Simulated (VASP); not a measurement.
# Mg23GaO24 (a cell with a defect) in VASP: notebook

The runs below take Mg23GaO24 (a cell with a defect) through single point, with PBE.

All numbers are computed with VASP 6.6.1; they aren't measurements. Logs are shortened: lines on timing, memory, paths and dates and some standing lists are left out, and cuts for length are marked.

## (1) The cell of the first run

The cell holds a defect, 48 atoms: a = 7.343 Å, b = 7.343 Å, c = 11.263 Å, α = 102.18°, β = 102.18°, γ = 110.64°.

## (2) Single point, PBE, collinear spin

INCAR

```
PREC = Accurate
ENCUT = 520
EDIFF = 1E-7
ISMEAR = 0
SIGMA = 0.05
LREAL = Auto
LASPH = True
NELM = 150
ALGO = Normal
ISIF = 2
LWAVE = False
LCHARG = False
ISPIN = 2
MAGMOM = 0.01 0 0 0 0 0 0 0 0 0 0 0 0 0 0 0 0 0 0 0 0 0 0 0 0.01 0.01 0 0 0 0 0 0 0 0 0 0 0.01 0 0 0.01 0 0 0 0 0 0 0.01 0
LORBIT = 11
GGA = PE
NBANDS = 136
LUSENCCL = False
```

KPOINTS

```
Automatic mesh
0
Gamma
  2 2 2
```

POSCAR

```
Mg23GaO24
1.0
    5.2295670000     -3.0192920000     -4.1780410000
   -5.2295670000      3.0192920000     -4.1780410000
    5.2295670000      9.0578750000      4.1780400000
Ga Mg O
1 23 24
Direct
    0.7921644390      0.6247892898      0.1667805655
    0.2926566652      0.1242817372      0.1667811930
    0.6264854263      0.9588655526      0.3352288359
    0.1265643427      0.4569420878      0.3333900821
    0.4583625445      0.2925192017      0.5007556829
    0.9577191300      0.7937861254      0.5013867838
    0.2910690756      0.6254474275      0.6663899995
    0.7914200323      0.1257975815      0.6670932002
    0.1243663625      0.9585643432      0.8327966992
    0.6230885847      0.4591935590      0.8321619019
    0.9599025348      0.2903253263      0.0001073424
    0.4579843577      0.7904089063     -0.0017366653
    0.8765369074      0.0449069900      0.1667454284
    0.3719699095      0.5403232833      0.1667446855
    0.7074377097      0.3727000836      0.3349462381
    0.2123833936      0.8776301012      0.3349531923
    0.5418622608      0.7087228978      0.5006959718
    0.0420960872      0.2089580912      0.5006984194
    0.3751953044      0.0417089488      0.6667803948
    0.8751977964      0.5417116667      0.6667827646
    0.2078920088      0.3747944803      0.8327974531
    0.7081299272      0.8750307015      0.8327973919
    0.0441857727      0.7094777728     -0.0014000993
    0.5392479319      0.2045481774     -0.0013900901
    0.0393240611      0.8720377961      0.1667757559
    0.5448866556      0.3776044563      0.1667812355
    0.8746837161      0.2081035971      0.3325938126
    0.3746146119      0.7080251662      0.3325957228
    0.7090043281      0.5418086891      0.4992741849
    0.2075865703      0.0403921500      0.4992746688
    0.5416945970      0.8751730663      0.6667413995
    0.0416950395      0.3751754726      0.6667449839
    0.3764859431      0.2093274763      0.8342756229
    0.8750743412      0.7079138901      0.8342776077
    0.2087436980      0.5421988342      0.0009026088
    0.7088262384      0.0422820335      0.0009057406
    0.6294695413      0.7873660357      0.1667385694
    0.1268687798      0.2900144826      0.1667439233
    0.4579593000      0.1246736468      0.3324994179
    0.9543174278      0.6245338001      0.3287506255
    0.2913169604      0.4583296949      0.4995168269
    0.7913204160      0.9590853949      0.5002815820
    0.1245122329      0.7923883982      0.6667749912
    0.6245180530      0.2923934474      0.6667875644
    0.9585278711      0.1255795842      0.8339815074
    0.4577723532      0.6255666385      0.8332145144
    0.7923069863      0.4625744035      0.0047936752
    0.2922291128      0.9589826382      0.0010481166
```

Potentials or basis: VASP PAW PBE potentials, release 64 (Ga_d, Mg, O).

Command:

```
> cat potpaw_PBE.64/Ga_d/POTCAR potpaw_PBE.64/Mg/POTCAR potpaw_PBE.64/O/POTCAR > POTCAR
> mpirun -np 1 vasp_std > vasp.out
```

OUTCAR:

```text
PREC = Accurate
   ENCUT = 520
   EDIFF = 1E-7
   ISMEAR = 0
   LREAL = Auto
   LASPH = True
   NELM = 150
   ISIF = 2
   ISPIN = 2
   LORBIT = 11
   GGA = PE

 ion  position               nearest neighbor table
   1  0.792  0.625  0.167-  47 1.96  40 1.96  37 1.96  25 2.07  26 2.07  13 2.92  14 2.92  23 2.93
                            16 2.93  24 2.93  15 2.93
   2  0.293  0.124  0.167-  39 2.00  48 2.00  38 2.00  26 2.11  25 2.11  24 2.89  15 2.89  23 2.90
                            16 2.90  14 2.90  13 2.90   4 3.48  11 3.48   3 3.49  12 3.49   5 3.49
   3  0.626  0.959  0.335-  42 1.99  39 2.02  37 2.05  27 2.09  28 2.09  16 2.88  15 2.88  17 2.89
                            18 2.89  13 2.92  14 2.92   6 3.46   8 3.47   5 3.49   2 3.49  12 3.52
   4  0.127  0.457  0.333-  41 2.00  38 2.01  40 2.05  27 2.09  28 2.09  13 2.88  14 2.88  18 2.90
                            17 2.90  16 2.92  15 2.92   5 3.47   2 3.48   7 3.48  11 3.49   6 3.52
   5  0.458  0.293  0.501-  44 2.01  41 2.01  39 2.03  29 2.09  30 2.10  16 2.89  15 2.89  17 2.90
                            18 2.90  19 2.90  20 2.90  10 3.47   4 3.47   7 3.48   8 3.48   3 3.49
   6  0.958  0.794  0.501-  42 2.00  43 2.01  40 2.06  29 2.08  30 2.08  17 2.89  18 2.89  20 2.90
                            19 2.90  15 2.92  16 2.92   3 3.46   9 3.47   8 3.47   7 3.49   4 3.52
   7  0.291  0.625  0.666-  43 2.01  46 2.01  41 2.02  31 2.09  32 2.09  17 2.90  19 2.90  18 2.90
                            20 2.90  21 2.90  22 2.90  12 3.47  10 3.47   5 3.48   4 3.48   9 3.48
   8  0.791  0.126  0.667-  44 2.01  42 2.01  45 2.02  31 2.09  32 2.09  22 2.90  21 2.90  19 2.90
                            20 2.90  18 2.90  17 2.90   3 3.47   6 3.47   9 3.48  11 3.48   5 3.48
   9  0.124  0.959  0.833-  43 2.01  45 2.01  48 2.03  33 2.09  34 2.10  24 2.89  23 2.89  21 2.90
[... 53 lines left out ...]
  47  0.792  0.463  0.005-   1 1.96  11 2.05  10 2.06  24 2.11  23 2.11
  48  0.292  0.959  0.001-   2 2.00  12 2.02   9 2.03  24 2.07  23 2.07

  LATTYP: Found a face centered orthorhombic cell.
 ALAT       =     8.3560820000
 B/A-ratio  =     1.4453146517
 C/A-ratio  =     2.5033582376

  Lattice vectors:

 A1 = (   0.0000000000,  12.0771670000,  -0.0000010000)
 A2 = (   5.2295670000,   9.0578750000,  -4.1780420000)
 A3 = (  -5.2295670000,   3.0192920000,  -4.1780410000)

Analysis of symmetry for initial positions (statically):
=====================================================================
 Subroutine PRICEL returns:
 Original cell was already a primitive cell.

 Routine SETGRP: Setting up the symmetry group for a
 face centered orthorhombic supercell.

 Subroutine GETGRP returns: Found  1 space group operations
 (whereof  1 operations were pure point group operations)
 out of a pool of  8 trial point group operations.

The static configuration has the point symmetry C_1 .

Analysis of symmetry for dynamics (positions and initial velocities):
[... 254 lines left out ...]
 cond. band min:       6.5188402129   @ k =   0.0000   0.5000   0.0000
 fundamental gap:      0.1714751480
 Fermi energy:         6.4952181401

 spin component 1

 k-point     1 :       0.0000    0.0000    0.0000
  band No.  band energies     occupation
      1     -15.2687      1.00000
      2     -14.7977      1.00000
      3     -14.7485      1.00000
      4     -14.5537      1.00000
      5     -14.4802      1.00000
      6     -14.4408      1.00000
[... 917 lines left out ...]
    112       9.1576      0.00000
    113       9.1878      0.00000
 Fermi energy:         6.4952181401

 spin component 2

 k-point     1 :       0.0000    0.0000    0.0000
  band No.  band energies     occupation
      1     -15.2686      1.00000
      2     -14.7976      1.00000
      3     -14.7484      1.00000
      4     -14.5537      1.00000
      5     -14.4801      1.00000
      6     -14.4406      1.00000
[... 917 lines left out ...]
    112       9.1578      0.00000
    113       9.1880      0.00000
 [bands above 113 left out]

------------------------ aborting loop because EDIFF is reached ----------------------------------------

  FORCE on cell =-STRESS in cart. coord.  units (eV):
  Direction    XX          YY          ZZ          XY          YZ          ZX
  --------------------------------------------------------------------------------------
  -------------------------------------------------------------------------------------
  Total       16.5324537     16.8395224     19.9813954      0.2617422      0.0028431     -0.0019230
  in kB       50.1896770     51.1218845     60.6600691      0.7946041      0.0086310     -0.0058378
  external PRESSURE =      53.9905436 kB  Pullay stress =       0.0000000 kB

 VOLUME and BASIS-vectors are now :
 -----------------------------------------------------------------------------
  energy-cutoff  :      520.00
  volume of cell :      527.76
      direct lattice vectors                 reciprocal lattice vectors
     5.229567000 -3.019292000 -4.178041000     0.095610204 -0.000000010 -0.119673311
    -5.229567000  3.019292000 -4.178041000    -0.047805107  0.082800865 -0.119673311
     5.229567000  9.057875000  4.178040000     0.047805109  0.082800875  0.000000000

 POSITION                                       TOTAL-FORCE (eV/Angst)
 -----------------------------------------------------------------------------------
      1.74749      1.00532     -5.22327        -0.003146     -0.001137      0.001274
      1.75272      1.00231     -1.04517        -0.003074      0.002012     -0.000557
      0.01490      4.04001     -5.22306        -0.003323     -0.001241     -0.000064
      0.01575      4.01731     -1.04500        -0.004688      0.000147      0.001494
      3.48602      4.03505     -1.04504        -0.001765     -0.002549     -0.000202
      3.47933      4.04654     -5.22305        -0.000706     -0.003156     -0.000608
[... 40 lines left out ...]
      1.74943     -0.95214     -5.22292         0.001646     -0.062593     -0.000666
     -3.48135      2.02262     -5.22323        -0.000203     -0.004213      0.002383
 -----------------------------------------------------------------------------------
    total drift:                               -0.007156      0.009375      0.005939

  FREE ENERGIE OF THE ION-ELECTRON SYSTEM (eV)
  ---------------------------------------------------
  free  energy   TOTEN  =      -281.3832944967 eV

  energy  without entropy=     -281.3720589641  energy(sigma->0) =     -281.37767673

 total charge

# of ion       s       p       d       tot
------------------------------------------
    1        0.748   0.703  10.196  11.647
    2        0.162   0.185   0.080   0.427
    3        0.160   0.183   0.079   0.422
    4        0.160   0.183   0.079   0.422
    5        0.160   0.184   0.080   0.424
    6        0.160   0.182   0.079   0.422
[... 40 lines left out ...]
   47        1.559   3.522   0.000   5.081
   48        1.548   3.558   0.000   5.107
--------------------------------------------------
tot         41.651  90.147  12.040 143.838

 magnetization (x)

# of ion       s       p       d       tot
------------------------------------------
    1        0.000   0.000   0.000   0.000
    2       -0.000   0.000  -0.000   0.000
    3        0.000   0.000   0.000   0.000
    4        0.000   0.000   0.000   0.000
    5        0.000   0.000   0.000   0.000
    6        0.000   0.000   0.000   0.000
[... 40 lines left out ...]
   47        0.000   0.000   0.000   0.000
   48        0.000   0.000   0.000   0.000
--------------------------------------------------
tot          0.001   0.000   0.000   0.001
```

Run time: 12 min. Hardware: 1 × NVIDIA H100 80GB with 1 thread of AMD EPYC 7R13 (Zen 3), shared host; peak memory 2.1 GiB.

Results:

* Free energy: -281.3833 eV
* Pressure: 5.4 GPa
* Largest force: 0.064 eV/Å
* Net moment: 0.00 μB per cell
* Valence electrons inside the program's atomic spheres: Ga 11.65; Mg 0.43, 0.42 (each value once); O 5.09, 5.10, 5.11, 5.08 (each value once)

Forces on the atoms (eV/Å):
```
Ga  -0.003 -0.001  0.001
Mg  -0.003  0.002 -0.001
Mg  -0.003 -0.001  0.000
Mg  -0.005  0.000  0.001
Mg  -0.002 -0.003  0.000
Mg  -0.001 -0.003 -0.001
Mg   0.000  0.001 -0.001
Mg  -0.001  0.000 -0.001
Mg   0.002  0.003  0.001
Mg   0.001  0.002  0.000
Mg  -0.002  0.004  0.000
Mg  -0.001  0.005  0.000
Mg   0.005 -0.003  0.001
Mg   0.005 -0.003 -0.001
Mg  -0.001 -0.002 -0.001
Mg  -0.001 -0.002  0.000
Mg   0.001 -0.001 -0.001
Mg   0.000 -0.001  0.000
Mg   0.001 -0.001 -0.001
Mg   0.001 -0.001 -0.001
Mg   0.003  0.001  0.000
Mg   0.002  0.001  0.002
Mg   0.001  0.002 -0.001
Mg   0.000  0.001 -0.001
O   -0.001  0.003 -0.056
O    0.001  0.000  0.060
O    0.000  0.003  0.000
O    0.000  0.003 -0.001
O    0.002  0.002  0.002
O    0.001  0.001 -0.001
O   -0.002  0.002 -0.001
O   -0.003  0.002 -0.001
O   -0.004 -0.003  0.004
O   -0.003 -0.003 -0.002
O    0.000 -0.003 -0.001
O    0.000 -0.003  0.000
O   -0.054  0.034  0.000
O    0.002  0.001  0.002
O    0.006  0.000  0.000
O    0.055  0.030 -0.001
O    0.000  0.004  0.000
O    0.000  0.005  0.000
O    0.001 -0.003 -0.002
O    0.002 -0.001 -0.002
O    0.001 -0.003  0.001
O   -0.002 -0.003  0.002
O    0.002 -0.063 -0.001
O    0.000 -0.004  0.002
```

Levels at points of the mesh, in eV from the Fermi level:
Spin up:
| k point | band 99 | band 100 | band 101 | band 102 | band 103 | band 104 |
| --- | --- | --- | --- | --- | --- | --- |
| (0.00, 0.00, 0.00) | -5.03 | -4.92 | -4.42 | -1.27 | 0.98 | 1.31 |
| (0.50, 0.00, 0.00) | -4.85 | -4.79 | -4.78 | 0.02 | 0.53 | 1.13 |
| (0.00, 0.50, 0.50) | -4.86 | -4.79 | -4.78 | 0.02 | 0.53 | 1.13 |
| (0.00, 0.50, 0.00) | -4.86 | -4.79 | -4.78 | 0.02 | 0.53 | 1.13 |
| (0.50, 0.00, 0.50) | -4.85 | -4.79 | -4.78 | 0.02 | 0.53 | 1.13 |
| (0.50, 0.50, 0.00) | -4.84 | -4.81 | -4.81 | 0.32 | 0.89 | 1.50 |
| (0.00, 0.00, 0.50) | -5.02 | -4.74 | -4.50 | -0.65 | -0.15 | 1.76 |
| (0.50, 0.50, 0.50) | -4.78 | -4.77 | -4.76 | 0.45 | 1.23 | 1.36 |
Spin down:
| k point | band 99 | band 100 | band 101 | band 102 | band 103 | band 104 |
| --- | --- | --- | --- | --- | --- | --- |
| (0.00, 0.00, 0.00) | -5.03 | -4.92 | -4.42 | -1.27 | 0.98 | 1.31 |
| (0.50, 0.00, 0.00) | -4.85 | -4.79 | -4.78 | 0.02 | 0.53 | 1.13 |
| (0.00, 0.50, 0.50) | -4.86 | -4.79 | -4.78 | 0.02 | 0.53 | 1.13 |
| (0.00, 0.50, 0.00) | -4.85 | -4.79 | -4.78 | 0.02 | 0.53 | 1.13 |
| (0.50, 0.00, 0.50) | -4.85 | -4.79 | -4.78 | 0.02 | 0.53 | 1.13 |
| (0.50, 0.50, 0.00) | -4.84 | -4.81 | -4.81 | 0.32 | 0.89 | 1.50 |
| (0.00, 0.00, 0.50) | -5.02 | -4.74 | -4.50 | -0.65 | -0.15 | 1.76 |
| (0.50, 0.50, 0.50) | -4.78 | -4.77 | -4.76 | 0.45 | 1.23 | 1.36 |

Caveat: the k points lie up to 0.48 Å⁻¹ apart; no moment was typed at the start, so none could form.

(Continued in part 2 of 2.)
